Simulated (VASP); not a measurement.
# Pd4WS2 (an interface model) in VASP: single point with PBEsol+D4

Aim: the single point of Pd4WS2 (an interface model) with PBEsol+D4.

All numbers are computed with VASP 6.6.1; they aren't measurements. Logs are shortened: lines on timing, memory, paths and dates and some standing lists are left out, and cuts for length are marked.

### 1 The cell of the first run

The cell holds layers of an interface, 21 atoms: a = 5.423 Å, b = 5.423 Å, c = 24.493 Å, α = 90.00°, β = 90.00°, γ = 120.00°.

### 2 Single point, PBEsol+D4

INCAR reads:

```
SYSTEM = Pd4WS2
PREC = Accurate ; ENCUT = 400
EDIFF = 1E-6 ; ISMEAR = 1
SIGMA = 0.1 ; LREAL = .False.
LASPH = .True. ; NELM = 120
ALGO = Normal ; ISIF = 2
LWAVE = .False. ; LCHARG = .True.
LDIPOL = .True. ; IDIPOL = 3
DIPOL = 0.5 0.5 0.483 ; GGA = PS
IVDW = 13 ; LELF = .True.
LVHAR = .True. ; LVACPOTAV = .True.
NBANDS = 115 ; GGA_COMPAT = .False.
NELMDL = -8
```

KPOINTS reads:

```
Automatic mesh
0
Gamma
  6 6 1
  0 0 0
```

POSCAR reads:

```
Pd4WS2
1.0
    0.0000000285      5.4225969187      0.0000000000
   -4.6961067004     -2.7112984347      0.0000000000
    0.0000000000      0.0000000000     24.4930624606
Pd S W
12 6 3
Direct
    0.0000000000      0.0000000000      0.2857952129
    1.0000000000      0.5000000000      0.2857952129
    0.5000000000      0.0000000000      0.2857952129
    0.5000000000      0.5000000000      0.2857952129
    0.3338936912      0.1673653301      0.3774339044
    0.3334716389      0.6661063088      0.3774339044
    0.8333333333      0.1666666667      0.3787396323
    0.8326346699      0.6665283611      0.3774339044
    0.6684179858      0.3348746758      0.4707915977
    0.6651253242      0.8335433100      0.4707915977
    0.1664566900      0.3315820142      0.4707915977
    0.1666666667      0.8333333333      0.4685878745
    0.8333333333      0.1666666667      0.5564763744
    0.5000000000      0.5000000000      0.5561857640
    0.1666666667      0.8333333333      0.5597540233
    0.8333333333      0.1666666667      0.6867614721
    0.5000000000      0.5000000000      0.6865622768
    0.1666666667      0.8333333333      0.6864359793
    0.1661731603      0.4984003355      0.6226470052
    0.8322271752      0.8338268397      0.6226470052
    0.5015996645      0.1677728248      0.6226470052
```

Potentials or basis: VASP PAW PBE potentials, release 64 (Pd, S, W_sv).

Run with:

```sh
$ cat potpaw_PBE.64/Pd/POTCAR potpaw_PBE.64/S/POTCAR potpaw_PBE.64/W_sv/POTCAR > POTCAR
$ mpirun -np 1 vasp_std > vasp.out
```

OUTCAR:

```text
SYSTEM = Pd4WS2
   PREC = Accurate
   ENCUT = 400
   EDIFF = 1E-6
   ISMEAR = 1
   LREAL = .False.
   LASPH = .True.
   NELM = 120
   ISIF = 2
   GGA = PS
   IVDW = 13
   NELMDL = -8

 ion  position               nearest neighbor table
   1  0.000  0.000  0.286-   3 2.71   3 2.71   4 2.71   4 2.71   2 2.71   2 2.71   8 2.74   5 2.74
                             7 2.76
   2  0.000  0.500  0.286-   4 2.71   4 2.71   3 2.71   3 2.71   1 2.71   1 2.71   6 2.74   8 2.74
                             7 2.76
   3  0.500  0.000  0.286-   1 2.71   1 2.71   2 2.71   2 2.71   4 2.71   4 2.71   5 2.74   6 2.74
                             7 2.76
   4  0.500  0.500  0.286-   2 2.71   2 2.71   1 2.71   1 2.71   3 2.71   3 2.71   8 2.73   6 2.73
                             5 2.73
   5  0.334  0.167  0.377-   8 2.71   6 2.71   7 2.71   7 2.71   8 2.72   6 2.72  12 2.73   4 2.73
                             3 2.74   1 2.74  11 2.77   9 2.77
   6  0.333  0.666  0.377-   8 2.71   5 2.71   7 2.71   7 2.71   8 2.72   5 2.72  12 2.73   4 2.73
                             2 2.74   3 2.74  10 2.77  11 2.77
   7  0.833  0.167  0.379-   5 2.71   6 2.71   8 2.71   8 2.71   6 2.71   5 2.71   9 2.74  11 2.74
                            10 2.74   3 2.76   2 2.76   1 2.76
   8  0.833  0.667  0.377-   6 2.71   5 2.71   7 2.71   7 2.71   6 2.72   5 2.72  12 2.73   4 2.73
                             1 2.74   2 2.74   9 2.77  10 2.77
   9  0.668  0.335  0.471-  14 2.61  13 2.62  12 2.70  11 2.71  10 2.71  11 2.71  10 2.71  12 2.72
                             7 2.74   8 2.77   5 2.77
  10  0.665  0.834  0.471-  14 2.61  13 2.62  12 2.70  11 2.71   9 2.71  11 2.71   9 2.71  12 2.72
                             7 2.74   6 2.77   8 2.77
  11  0.166  0.332  0.471-  14 2.61  13 2.62  12 2.70   9 2.71  10 2.71   9 2.71  10 2.71  12 2.72
                             7 2.74   5 2.77   6 2.77
  12  0.167  0.833  0.469-  15 2.23  10 2.70   9 2.70  11 2.70  11 2.72   9 2.72  10 2.72   6 2.73
                             8 2.73   5 2.73
  13  0.833  0.167  0.556-  21 2.42  19 2.42  20 2.42   9 2.62  11 2.62  10 2.62
  14  0.500  0.500  0.556-  19 2.43  20 2.43  21 2.43  11 2.61   9 2.61  10 2.61
  15  0.167  0.833  0.560-  12 2.23  19 2.38  21 2.38  20 2.38
  16  0.833  0.167  0.687-  21 2.39  19 2.39  20 2.39
  17  0.500  0.500  0.687-  19 2.39  20 2.39  21 2.39
  18  0.167  0.833  0.686-  19 2.39  21 2.39  20 2.39
  19  0.166  0.498  0.623-  15 2.38  17 2.39  16 2.39  18 2.39  13 2.42  14 2.43  21 3.12  20 3.12
                            20 3.13  21 3.13  20 3.14  21 3.14
  20  0.832  0.834  0.623-  15 2.38  17 2.39  16 2.39  18 2.39  13 2.42  14 2.43  21 3.12  19 3.12
                            19 3.13  21 3.13  21 3.14  19 3.14
  21  0.502  0.168  0.623-  15 2.38  17 2.39  16 2.39  18 2.39  13 2.42  14 2.43  19 3.12  20 3.12
                            19 3.13  20 3.13  20 3.14  19 3.14

  LATTYP: Found a hexagonal cell.
 ALAT       =     5.4225969187
 C/A-ratio  =     4.5168510269

  Lattice vectors:

 A1 = (   0.0000000285,   5.4225969187,   0.0000000000)
 A2 = (  -4.6961067004,  -2.7112984347,   0.0000000000)
 A3 = (   0.0000000000,   0.0000000000,  24.4930624606)

Analysis of symmetry for initial positions (statically):
=====================================================================
 Subroutine PRICEL returns:
 Original cell was already a primitive cell.

 Routine SETGRP: Setting up the symmetry group for a
 hexagonal supercell.

 Subroutine GETGRP returns: Found  3 space group operations
 (whereof  1 operations were pure point group operations)
 out of a pool of 24 trial point group operations.

The static configuration has the point symmetry C_1 .
 The point group associated with its full space group is C_3 .

Analysis of symmetry for dynamics (positions and initial velocities):
=====================================================================
 Subroutine PRICEL returns:
 Original cell was already a primitive cell.

 Routine SETGRP: Setting up the symmetry group for a
 hexagonal supercell.

 Subroutine GETGRP returns: Found  3 space group operations
 (whereof  1 operations were pure point group operations)
 out of a pool of 24 trial point group operations.

The dynamic configuration has the point symmetry C_1 .
 The point group associated with its full space group is C_3 .

 Subroutine INISYM returns: Found  3 space group operations
 (whereof  1 operations are pure point group operations),
 and found     1 'primitive' translations

----------------------------------------------------------------------------------------

                                     Primitive cell

  volume of cell :     623.7181

  direct lattice vectors                    reciprocal lattice vectors
     0.000000029  5.422596919  0.000000000    -0.106471175  0.184413486  0.000000000
    -4.696106700 -2.711298435  0.000000000    -0.212942351  0.000000001  0.000000000
     0.000000000  0.000000000 24.493062461     0.000000000  0.000000000  0.040827888

  length of vectors
     5.422596919  5.422596919 24.493062461     0.212942351  0.212942351  0.040827888

  position of ions in fractional coordinates (direct lattice)
     0.000000000  0.000000000  0.285795213
     0.000000000  0.500000000  0.285795213
     0.500000000  1.000000000  0.285795213
     0.500000000  0.500000000  0.285795213
     0.333893691  0.167365330  0.377433904
     0.333471639  0.666106309  0.377433904
[... 13 lines left out ...]
     0.832227175  0.833826840  0.622647005
     0.501599664  0.167772825  0.622647005

  ion indices of the primitive-cell ions
   primitive index   ion index
                 1           1
                 2           2
                 3           3
                 4           4
                 5           5
                 6           6
[... 13 lines left out ...]
                20          20
                21          21

----------------------------------------------------------------------------------------

 KPOINTS: Automatic mesh

Automatic generation of k-mesh.
 Grid dimensions read from file:
 generate k-points for:    6    6    1

 Generating k-lattice:

  Cartesian coordinates                     Fractional coordinates (reciprocal lattice)
    -0.017745196  0.030735581  0.000000000     0.166666667  0.000000000  0.000000000
    -0.035490392  0.000000000  0.000000000     0.000000000  0.166666667  0.000000000
     0.000000000  0.000000000  0.040827888     0.000000000  0.000000000  1.000000000

  Length of vectors
     0.035490392  0.035490392  0.040827888

  Shift w.r.t. Gamma in fractional coordinates (k-lattice)
     0.000000000  0.000000000  0.000000000

 Subroutine IBZKPT returns following result:
 ===========================================

 Found      8 irreducible k-points:

 Following reciprocal coordinates:
            Coordinates               Weight
  0.000000  0.000000  0.000000      1.000000
  0.166667 -0.000000  0.000000      6.000000
  0.333333 -0.000000  0.000000      6.000000
  0.500000 -0.000000  0.000000      3.000000
  0.166667  0.166667  0.000000      6.000000
  0.333333  0.166667  0.000000      6.000000
 -0.333333  0.500000  0.000000      6.000000
  0.333333  0.333333  0.000000      2.000000
   k-points           NKPTS =      8   k-points in BZ     NKDIM =      8   number of bands    NBANDS=    115
   number of dos      NEDOS =    301   number of ions     NIONS =     21
   total plane-waves  NPLWV = 207360
   dimension x,y,z NGX =    36 NGY =   36 NGZ =  160
   dimension x,y,z NGXF=    72 NGYF=   72 NGZF=  320
   ions per type =              12   6   3
   NGX,Y,Z   is equivalent  to a cutoff of  11.04, 11.04, 10.86 a.u.
   NGXF,Y,Z  is equivalent  to a cutoff of  22.07, 22.07, 21.72 a.u.
 SYSTEM =  Pd4WS2
   PREC   = accura    normal or accurate (medium, high low for compatibility)
   ISTART =      0    job   : 0-new  1-cont  2-samecut
   ICHARG =      2    charge: 1-file 2-atom 10-const
   ISPIN  =      1    spin polarized calculation?
   LNONCOLLINEAR =      F non collinear calculations
   LSORBIT =      F    spin-orbit coupling
   LASPH  =      T    aspherical Exc in radial PAW
   ENCUT  =  400.0 eV  29.40 Ry    5.42 a.u.   8.84  8.84 39.94*2*pi/ulx,y,z
   NELM   =    120;   NELMIN=  2; NELMDL= -8     # of ELM steps
   EDIFF  = 0.1E-05   stopping-criterion for ELM
   LREAL  =      F    real-space projection
   EDIFFG = 0.1E-04   stopping-criterion for IOM
   NSW    =      0    number of steps for IOM
   IBRION =     -1    ionic relax: 0-MD 1-quasi-New 2-CG
   NFREE  =      0    steps in history (QN), initial steepest desc. (CG)
   ISIF   =      2    stress and relaxation
   ISYM   =      2    0-nonsym 1-usesym 2-fastsym
   POTIM  = 0.5000    time-step for ionic-motion
   TEBEG  =    0.0;   TEEND  =   0.0 temperature during run
   PSTRESS=    0.0 pullay stress
   NELECT =     198.0000    total number of electrons
   NUPDOWN=      -1.0000    fix difference up-down
   EMIN   =  10.00;   EMAX   =-10.00  energy-range for DOS
   EFERMI =   0.00;   METHOD = LEGACY
   ISMEAR =     1;   SIGMA  =   0.10  broadening in eV -4-tet -1-fermi 0-gaus
   EFERMI_NEDOS =   21; number of points for ismear=-14 and -15
   IALGO  =     38    algorithm
   IMIX   =      4    mixing-type and parameters
     AMIX     =   0.40;   BMIX     =  1.00
     AMIX_MAG =   1.60;   BMIX_MAG =  1.00
  volume/ion in A,a.u.               =      29.70       200.43
  Fermi-wavevector in a.u.,A,eV,Ry     =   1.116779  2.110406 16.969112  1.247195
  Thomas-Fermi vector in A             =   2.253396
   LORBIT       =      0    0 simple, 1 ext, 2 COOP (PROOUT), +10 PAW based schemes
   GGA     = PS    functional components
   LHFCALC =     F    Hartree Fock is set to
   AEXX    =    0.0000 exact exchange contribution
   IVDW    =    13    specifies the selected vdW correction
   LEPSILON=     F    determine dielectric tensor
   LRPA    =     F    only Hartree local field effects (RPA)
 non-spin polarized calculation
 Methfessel and Paxton  Order N= 1 SIGMA  =   0.10
  energy-cutoff  :      400.00
  volume of cell :      623.72
 maximum number of plane-waves:     11356
   NGX = 17   NGY = 17   NGZ = 79

 dipolmoment           0.000000      0.000000      0.008967 electrons x Angstroem

 number of electron     198.0000109 magnetization

 dipolmoment           0.000000      0.000000     -0.087009 electrons x Angstroem

 Free energy of the ion-electron system (eV)
  ---------------------------------------------------
  ext. energy  EPLUGINS =         0.00000000
  ---------------------------------------------------
  free energy    TOTEN  =      -143.20981592 eV

  energy without entropy =     -143.19572524  energy(sigma->0) =     -143.20511903

 E-fermi :   2.3947     XC(G=0):  -7.0020

 val. band max:        2.3932316086   @ k =   0.3333  -0.0000   0.0000
 cond. band min:       2.4000968707   @ k =   0.1667  -0.0000   0.0000
 fundamental gap:      0.0068652621
 Fermi energy:         2.3946885467

 k-point     1 :       0.0000    0.0000    0.0000
  band No.  band energies     occupation
      1     -72.4010      2.00000
      2     -72.3768      2.00000
      3     -72.3768      2.00000
      4     -36.7870      2.00000
      5     -36.7829      2.00000
      6     -36.7460      2.00000
[... 103 lines left out ...]
    110       4.5774      0.00000
    111       4.5774      0.00000
[... 796 lines left out ...]
    110       4.2952     -0.00000
    111       4.3027     -0.00000
 [bands above 111 left out]

------------------------ aborting loop because EDIFF is reached ----------------------------------------

  DFT-D4 for vdW energy calculation

  Edisp (eV):   -5.05664

  FORCE on cell =-STRESS in cart. coord.  units (eV):
  Direction    XX          YY          ZZ          XY          YZ          ZX
  --------------------------------------------------------------------------------------
  -------------------------------------------------------------------------------------
  Total      -3.29498    -3.29498    -0.39325    -0.00000    -0.00000     0.00000
  in kB      -8.46398    -8.46398    -1.01017    -0.00000    -0.00000     0.00000
  external pressure =       -5.98 kB  Pullay stress =        0.00 kB

 VOLUME and BASIS-vectors are now :
 -----------------------------------------------------------------------------
  energy-cutoff  :      400.00
  volume of cell :      623.72
      direct lattice vectors                 reciprocal lattice vectors
     0.000000029  5.422596919  0.000000000    -0.106471175  0.184413486  0.000000000
    -4.696106700 -2.711298435  0.000000000    -0.212942351  0.000000001  0.000000000
     0.000000000  0.000000000 24.493062461     0.000000000  0.000000000  0.040827888

 POSITION                                       TOTAL-FORCE (eV/Angst)
 -----------------------------------------------------------------------------------
      0.00000      0.00000      7.00000        -0.041384     -0.057846      0.046917
     -2.34805     -1.35565      7.00000         0.070788     -0.006917      0.046917
      0.00000      2.71130      7.00000        -0.029404      0.064762      0.046917
     -2.34805      1.35565      7.00000         0.000000      0.000000     -0.080547
     -0.78597      1.35679      9.24451        -0.000591      0.000207     -0.009612
     -3.12811      0.00227      9.24451         0.000475      0.000408     -0.009612
[... 13 lines left out ...]
     -3.91574      2.25208     15.25053         0.004006      0.000267      0.023056
     -0.78788      2.26509     15.25053        -0.001772     -0.003603      0.023056
 -----------------------------------------------------------------------------------
    total drift:                                0.000002     -0.000001     -0.000555

  FREE ENERGIE OF THE ION-ELECTRON SYSTEM (eV)
  ---------------------------------------------------
  free  energy   TOTEN  =      -148.2664545155 eV

  energy  without entropy=     -148.2523638430  energy(sigma->0) =     -148.26175762

 vacuum level on the upper side and lower side of the slab         7.142         7.760
```

It took 39 min on 1 thread of Oxide Virtual Turin-like, shared host; peak memory 0.63 GiB.

What came out:

```yaml
Free_energy: -148.2665 eV
Largest_force: 0.085 eV/Å
Band_gap_on_the_k_mesh: zero (bands 99 and 100 overlap by 0.62 eV)
Dispersion_energy_per_atom: -0.241 eV
```

Forces on the atoms (eV/Å):
```
Pd  -0.041 -0.058  0.047
Pd   0.071 -0.007  0.047
Pd  -0.029  0.065  0.047
Pd   0.000  0.000 -0.081
Pd  -0.001  0.000 -0.010
Pd   0.000  0.000 -0.010
Pd   0.000  0.000 -0.003
Pd   0.000 -0.001 -0.010
Pd   0.003  0.005 -0.029
Pd  -0.006  0.000 -0.029
Pd   0.003 -0.005 -0.029
Pd   0.000  0.000 -0.049
S    0.000  0.000 -0.013
S    0.000  0.000 -0.006
S    0.000  0.000 -0.003
S    0.000  0.000  0.021
S    0.000  0.000  0.021
S    0.000  0.000  0.020
W   -0.002  0.003  0.023
W    0.004  0.000  0.023
W   -0.002 -0.004  0.023
```

Caveat: the PAW data sets were made with another functional, which shifts forces and pressure a little; spin-orbit coupling is left out, which moves the levels of the heavy elements.
